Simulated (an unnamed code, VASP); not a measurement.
**Two plane-wave programs on LiBC3**

```
Li B C
1.0
    -1.60576    1.60576    3.91656
     1.60576   -1.60576    3.91656
     1.60576    1.60576   -3.91656
Li B C
1 1 3
Direct
  0.13360 0.13360 0.00000
  0.52040 0.52040 0.00000
  0.88270 0.38270 0.50000
  0.38270 0.88270 0.50000
  0.75150 0.75150 0.00000
```

Alike in both runs: task relaxation of cell and atoms; functional PBE; k mesh 8 × 8 × 8; occupations gaussian, width 0.1 eV; no spin polarisation.

|  | VASP | unnamed code |
| --- | --- | --- |
| version | VASP 6.6.1 | unnamed code |
| potentials or method | VASP PAW PBE potentials, release 64 (Li_sv, B, C), cutoff 600 eV | scalar-relativistic, plane waves, PAW |
| valence electrons in the cell | 18 | 18 |

|  | VASP | unnamed code | unnamed code less VASP |
| --- | --- | --- | --- |
| gap on the k mesh at the Fermi level, each at its own relaxed structure (eV) | none | none | - |
| relaxed volume (Å³/atom) | 6.52 | 6.54 | +0.015 |
| relaxed cell length with the largest relative difference (Å) | 3.949 | 3.952 | +0.0033 |

A gap of «none» marks a metal or a gap that the smearing closes.

Noted on VASP's run: the cutoff is short for stress, so the pressure is rough; the volume moved by over 15 %.

Run times:

- unnamed code: 36 s of wall time on 1 thread of an Arm Neoverse V1, started by `dft run input.yaml --threads 1 --pin off --max-ram 2560MiB --backend cpu --events-out ev --progress --plain --runs-dir out`.

Each time is that of a single run on a host shared with other jobs, which can slow it. The unnamed code's time covers its whole relaxation, of 8 steps. The unnamed code was a development build.
